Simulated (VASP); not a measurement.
# Hf2N (P4_2/mnm) in VASP: single point with LDA

Aim: the single point of Hf2N with LDA.

Program: VASP 6.6.1. These are calculated values, not measurements. Logs are shortened: lines on timing, memory, paths and dates and some standing lists are left out, and cuts for length are marked.

### 1 The cell of the first run

It takes space group P4_2/mnm (No. 136, tetragonal). Conventional cell: a = 5.352 Å, b = 5.352 Å, c = 3.262 Å, α = 90.00°, β = 90.00°, γ = 90.00°. Hf (site symmetry m2m) has 3 N at 2.23 to 2.25 Å and 11 Hf at 3.10 to 3.26 Å within 3.3 Å. Within 3.0 Å of N (site symmetry mmm) lie 6 Hf at 2.23 to 2.25 Å.

### 2 Single point, LDA

The input, POSCAR:

```
Hf2N
1.0
    5.3517321318      0.0000000000      0.0000000000
    0.0000000000      5.3517321318      0.0000000000
    0.0000000000      0.0000000000      3.2619417212
Hf N
4 2
Direct
    0.2953028297      0.2953028297      0.0000000000
    0.7046971703      0.7046971703      0.0000000000
    0.7953028297      0.2046971703      0.5000000000
    0.2046971703      0.7953028297      0.5000000000
    0.0000000000      0.0000000000      0.0000000000
    0.5000000000      0.5000000000      0.5000000000
```

The input, INCAR.step1:

```
SYSTEM = Hf2N
  PREC = Accurate
  ENCUT = 520
  EDIFF = 1E-6
  ISMEAR = 0
  SIGMA = 0.1
  LREAL = .False.
  LASPH = .True.
  NELM = 100
  ALGO = Normal
  ISIF = 2
  LWAVE = .False.
  LCHARG = .True.
  LMAXMIX = 4
  NBANDS = 34
```

The input, KPOINTS.step1:

```
Automatic mesh
0
Gamma
  8 8 12
  0 0 0
```

The input, INCAR.step2:

```
SYSTEM = Hf2N
  PREC = Accurate
  ENCUT = 520
  EDIFF = 1E-6
  ISMEAR = -5
  SIGMA = 0.1
  LREAL = .False.
  LASPH = .True.
  NELM = 100
  ALGO = Normal
  ISIF = 2
  LWAVE = .False.
  LCHARG = .False.
  LMAXMIX = 4
  LORBIT = 11
  NEDOS = 1001
  ICHARG = 11
```

The input, KPOINTS.step2:

```
Automatic mesh
0
Gamma
  12 12 18
  0 0 0
```

Potentials or basis: VASP PAW LDA potentials, release 64 (Hf_pv, N).

On the command line:

```bash
$ cat potpaw_LDA.64/Hf_pv/POTCAR potpaw_LDA.64/N/POTCAR > POTCAR
$ cp INCAR.step1 INCAR
$ cp KPOINTS.step1 KPOINTS
$ mpirun -np 1 vasp_std > vasp.out
$ cp INCAR.step2 INCAR
$ cp KPOINTS.step2 KPOINTS
$ mpirun -np 1 vasp_std > vasp.out
```

OUTCAR:

```text
SYSTEM = Hf2N
   PREC = Accurate
   ENCUT = 520
   EDIFF = 1E-6
   ISMEAR = -5
   LREAL = .False.
   LASPH = .True.
   NELM = 100
   ISIF = 2
   LORBIT = 11
   ICHARG = 11

 ion  position               nearest neighbor table
   1  0.295  0.295  0.000-   5 2.23   6 2.25   6 2.25   2 3.10   4 3.17   3 3.17   4 3.17   3 3.17
                             4 3.17   4 3.17   3 3.17   3 3.17   2 3.85   2 3.85
   2  0.705  0.705  0.000-   5 2.23   6 2.25   6 2.25   1 3.10   4 3.17   3 3.17   4 3.17   3 3.17
                             3 3.17   3 3.17   4 3.17   4 3.17   1 3.85   1 3.85
   3  0.795  0.205  0.500-   6 2.23   5 2.25   5 2.25   4 3.10   1 3.17   1 3.17   2 3.17   2 3.17
                             2 3.17   2 3.17   1 3.17   1 3.17   4 3.85   4 3.85
   4  0.205  0.795  0.500-   6 2.23   5 2.25   5 2.25   3 3.10   1 3.17   1 3.17   2 3.17   2 3.17
                             1 3.17   1 3.17   2 3.17   2 3.17   3 3.85   3 3.85
   5  0.000  0.000  0.000-   1 2.23   2 2.23   3 2.25   4 2.25   3 2.25   4 2.25
   6  0.500  0.500  0.500-   3 2.23   4 2.23   1 2.25   2 2.25   1 2.25   2 2.25

  LATTYP: Found a simple tetragonal cell.
 ALAT       =     5.3517321318
 C/A-ratio  =     0.6095113957

  Lattice vectors:

 A1 = (   5.3517321318,   0.0000000000,   0.0000000000)
 A2 = (   0.0000000000,   5.3517321318,   0.0000000000)
 A3 = (   0.0000000000,   0.0000000000,   3.2619417212)

Analysis of symmetry for initial positions (statically):
=====================================================================
 Subroutine PRICEL returns:
 Original cell was already a primitive cell.

 Routine SETGRP: Setting up the symmetry group for a
 simple tetragonal supercell.

 Subroutine GETGRP returns: Found 16 space group operations
 (whereof  8 operations were pure point group operations)
 out of a pool of 16 trial point group operations.

The static configuration has the point symmetry D_2h.
 The point group associated with its full space group is D_4h.

Analysis of symmetry for dynamics (positions and initial velocities):
=====================================================================
 Subroutine PRICEL returns:
 Original cell was already a primitive cell.

 Routine SETGRP: Setting up the symmetry group for a
 simple tetragonal supercell.

 Subroutine GETGRP returns: Found 16 space group operations
 (whereof  8 operations were pure point group operations)
 out of a pool of 16 trial point group operations.

The dynamic configuration has the point symmetry D_2h.
 The point group associated with its full space group is D_4h.

 Subroutine INISYM returns: Found 16 space group operations
 (whereof  8 operations are pure point group operations),
 and found     1 'primitive' translations

----------------------------------------------------------------------------------------

                                     Primitive cell

  volume of cell :      93.4254

  direct lattice vectors                    reciprocal lattice vectors
     5.351732132  0.000000000  0.000000000     0.186855391  0.000000000  0.000000000
     0.000000000  5.351732132  0.000000000     0.000000000  0.186855391  0.000000000
     0.000000000  0.000000000  3.261941721     0.000000000  0.000000000  0.306565869

  length of vectors
     5.351732132  5.351732132  3.261941721     0.186855391  0.186855391  0.306565869

  position of ions in fractional coordinates (direct lattice)
     0.295302830  0.295302830  0.000000000
     0.704697170  0.704697170  0.000000000
     0.795302830  0.204697170  0.500000000
     0.204697170  0.795302830  0.500000000
     0.000000000  0.000000000  0.000000000
     0.500000000  0.500000000  0.500000000

  ion indices of the primitive-cell ions
   primitive index   ion index
                 1           1
                 2           2
                 3           3
                 4           4
                 5           5
                 6           6

----------------------------------------------------------------------------------------

 KPOINTS: Automatic mesh

Automatic generation of k-mesh.
 Grid dimensions read from file:
 generate k-points for:   12   12   18

 Generating k-lattice:

  Cartesian coordinates                     Fractional coordinates (reciprocal lattice)
     0.015571283  0.000000000  0.000000000     0.083333333  0.000000000  0.000000000
     0.000000000  0.015571283  0.000000000     0.000000000  0.083333333  0.000000000
     0.000000000  0.000000000  0.017031437     0.000000000  0.000000000  0.055555556

  Length of vectors
     0.015571283  0.015571283  0.017031437

  Shift w.r.t. Gamma in fractional coordinates (k-lattice)
     0.000000000  0.000000000  0.000000000

 TETIRR: Found   3888 inequivalent tetrahedra from    15552

 Subroutine IBZKPT returns following result:
 ===========================================

 Found    280 irreducible k-points:

 Following reciprocal coordinates:
            Coordinates               Weight
  0.000000  0.000000  0.000000      1.000000
  0.083333  0.000000  0.000000      4.000000
  0.166667  0.000000  0.000000      4.000000
  0.250000  0.000000  0.000000      4.000000
  0.333333  0.000000  0.000000      4.000000
  0.416667  0.000000  0.000000      4.000000
[... 16 lines left out ...]
  0.333333  0.333333  0.000000      4.000000
  0.416667  0.333333  0.000000      8.000000
 [... further k-points ...]
   k-points           NKPTS =    280   k-points in BZ     NKDIM =    280   number of bands    NBANDS=     30
   number of dos      NEDOS =   1001   number of ions     NIONS =      6
   total plane-waves  NPLWV =  38400
   dimension x,y,z NGX =    40 NGY =   40 NGZ =   24
   dimension x,y,z NGXF=    80 NGYF=   80 NGZF=   48
   ions per type =               4   2
   NGX,Y,Z   is equivalent  to a cutoff of  12.43, 12.43, 12.23 a.u.
   NGXF,Y,Z  is equivalent  to a cutoff of  24.85, 24.85, 24.46 a.u.
 SYSTEM =  Hf2N
   PREC   = accura    normal or accurate (medium, high low for compatibility)
   ISTART =      0    job   : 0-new  1-cont  2-samecut
   ICHARG =     11    charge: 1-file 2-atom 10-const
   ISPIN  =      1    spin polarized calculation?
   LNONCOLLINEAR =      F non collinear calculations
   LSORBIT =      F    spin-orbit coupling
   LASPH  =      T    aspherical Exc in radial PAW
   ENCUT  =  520.0 eV  38.22 Ry    6.18 a.u.   9.95  9.95  6.07*2*pi/ulx,y,z
   NELM   =    100;   NELMIN=  2; NELMDL=  0     # of ELM steps
   EDIFF  = 0.1E-05   stopping-criterion for ELM
   LREAL  =      F    real-space projection
   EDIFFG = 0.1E-04   stopping-criterion for IOM
   NSW    =      0    number of steps for IOM
   IBRION =     -1    ionic relax: 0-MD 1-quasi-New 2-CG
   NFREE  =      0    steps in history (QN), initial steepest desc. (CG)
   ISIF   =      2    stress and relaxation
   ISYM   =      2    0-nonsym 1-usesym 2-fastsym
   POTIM  = 0.5000    time-step for ionic-motion
   TEBEG  =    0.0;   TEEND  =   0.0 temperature during run
   PSTRESS=    0.0 pullay stress
   NELECT =      50.0000    total number of electrons
   NUPDOWN=      -1.0000    fix difference up-down
   EMIN   =  10.00;   EMAX   =-10.00  energy-range for DOS
   EFERMI =   0.00;   METHOD = LEGACY
   ISMEAR =    -5;   SIGMA  =   0.10  broadening in eV -4-tet -1-fermi 0-gaus
   EFERMI_NEDOS =   21; number of points for ismear=-14 and -15
   IALGO  =     38    algorithm
   IMIX   =      4    mixing-type and parameters
     AMIX     =   0.40;   BMIX     =  1.00
     AMIX_MAG =   1.60;   BMIX_MAG =  1.00
  volume/ion in A,a.u.               =      15.57       105.08
  Fermi-wavevector in a.u.,A,eV,Ry     =   1.329158  2.511744 24.036872  1.766660
  Thomas-Fermi vector in A             =   2.458341
   LORBIT       =     11    0 simple, 1 ext, 2 COOP (PROOUT), +10 PAW based schemes
   GGA     = CA    functional components
   LHFCALC =     F    Hartree Fock is set to
   AEXX    =    0.0000 exact exchange contribution
   IVDW    =     0    specifies the selected vdW correction
   LEPSILON=     F    determine dielectric tensor
   LRPA    =     F    only Hartree local field effects (RPA)
 non-spin polarized calculation
 Fermi weights with tetrahedron method with Bloechl corrections
  energy-cutoff  :      520.00
  volume of cell :       93.43
 maximum number of plane-waves:      2544
 NGX is ok and might be reduce to    40

 number of electron      50.0000011 magnetization

 Free energy of the ion-electron system (eV)
  ---------------------------------------------------
  ext. energy  EPLUGINS =         0.00000000
  ---------------------------------------------------
  free energy    TOTEN  =       -69.40096670 eV

  energy without entropy =      -69.40096670  energy(sigma->0) =      -69.40096670

 E-fermi :   5.6569     XC(G=0): -12.0886

 val. band max:        5.6843041061   @ k =   0.1667   0.1667   0.1111
 cond. band min:       5.6364021116   @ k =   0.3333   0.2500   0.1667
 fundamental gap:     -0.0479019945
 Fermi energy:         5.6569303208

 k-point     1 :       0.0000    0.0000    0.0000
  band No.  band energies     occupation
      1     -25.3829      2.00000
      2     -24.9253      2.00000
      3     -24.8656      2.00000
      4     -24.8656      2.00000
      5     -24.6502      2.00000
      6     -24.5102      2.00000
[... 22 lines left out ...]
     29       7.3459      0.00000
     30       7.3459      0.00000

 k-point     2 :       0.0833    0.0000    0.0000
  band No.  band energies     occupation
      1     -25.3736      2.00000
      2     -24.9232      2.00000
      3     -24.8764      2.00000
      4     -24.8517      2.00000
      5     -24.6467      2.00000
      6     -24.5081      2.00000
[... 718 lines left out ...]
 k-point    24 :       0.4167    0.3333    0.0000
  band No.  band energies     occupation
      1     -25.0754      2.00000
      2     -24.9762      2.00000
      3     -24.7879      2.00000
      4     -24.6610      2.00000
      5     -24.6254      2.00000
      6     -24.5282      2.00000
[... 22 lines left out ...]
     29       7.4439      0.00000
     30       7.8016      0.00000

 [... further k-points ...]

------------------------ aborting loop because EDIFF is reached ----------------------------------------

  FORCE on cell =-STRESS in cart. coord.  units (eV):
  Direction    XX          YY          ZZ          XY          YZ          ZX
  --------------------------------------------------------------------------------------
  -------------------------------------------------------------------------------------
  Total       -6.5549913     -6.5549913     -6.9021471      0.0000000      0.0000000      0.0000000
  in kB     -112.4133178   -112.4133178   -118.3667872      0.0000000      0.0000000      0.0000000
  external PRESSURE =    -114.3978076 kB  Pullay stress =       0.0000000 kB

 VOLUME and BASIS-vectors are now :
 -----------------------------------------------------------------------------
  energy-cutoff  :      520.00
  volume of cell :       93.43
      direct lattice vectors                 reciprocal lattice vectors
     5.351732132  0.000000000  0.000000000     0.186855391  0.000000000  0.000000000
     0.000000000  5.351732132  0.000000000     0.000000000  0.186855391  0.000000000
     0.000000000  0.000000000  3.261941721     0.000000000  0.000000000  0.306565869

 POSITION                                       TOTAL-FORCE (eV/Angst)
 -----------------------------------------------------------------------------------
      1.58038      1.58038      0.00000         0.074392      0.074392     -0.000000
      3.77135      3.77135      0.00000        -0.074392     -0.074392      0.000000
      4.25625      1.09548      1.63097         0.074392     -0.074392      0.000000
      1.09548      4.25625      1.63097        -0.074392      0.074392      0.000000
      0.00000      0.00000      0.00000        -0.000000      0.000000      0.000000
      2.67587      2.67587      1.63097        -0.000000      0.000000      0.000000
 -----------------------------------------------------------------------------------
    total drift:                               -0.000000      0.000000      0.000000

  FREE ENERGIE OF THE ION-ELECTRON SYSTEM (eV)
  ---------------------------------------------------
  free  energy   TOTEN  =       -69.4009667033 eV

  energy  without entropy=      -69.4009667033  energy(sigma->0) =      -69.40096670

 total charge

# of ion       s       p       d       tot
------------------------------------------
    1        0.315   6.514   1.680   8.509
    2        0.315   6.514   1.680   8.509
    3        0.315   6.514   1.680   8.509
    4        0.315   6.514   1.680   8.509
    5        1.227   2.457   0.000   3.684
    6        1.227   2.457   0.000   3.684
--------------------------------------------------
tot          3.716  30.970   6.719  41.405
```

Wall time 4.8 min (1 thread of Intel Xeon 6975P-C (Granite Rapids), shared host); peak memory 0.64 GiB.

What came out:

```
Valence electrons inside the program's atomic spheres : Hf 8.51; N 3.68
```

Levels at points of the mesh, in eV from the Fermi level:
| k point | band 22 | band 23 | band 24 | band 25 | band 26 | band 27 | band 28 | band 29 |
| --- | --- | --- | --- | --- | --- | --- | --- | --- |
| (0.00, 0.00, 0.00) | -2.07 | -0.04 | 0.74 | 0.98 | 1.07 | 1.07 | 1.51 | 1.69 |
| (0.50, 0.00, 0.00) | -2.41 | -1.03 | -1.03 | 1.39 | 1.39 | 1.78 | 1.78 | 1.89 |
| (0.50, 0.50, 0.00) | -1.69 | -1.38 | -1.38 | 1.02 | 1.02 | 1.46 | 1.46 | 1.76 |
| (0.00, 0.00, 0.50) | -1.40 | -1.22 | -1.22 | -1.20 | -1.20 | 2.09 | 2.09 | 3.55 |
| (0.50, 0.00, 0.50) | -1.89 | -1.11 | -1.11 | -0.90 | -0.90 | 1.71 | 1.71 | 3.69 |
| (0.50, 0.50, 0.50) | -1.65 | -0.84 | -0.84 | -0.53 | -0.53 | 1.25 | 1.25 | 2.87 |

Caveat: spin-orbit coupling is left out, which moves the levels of the heavy elements.
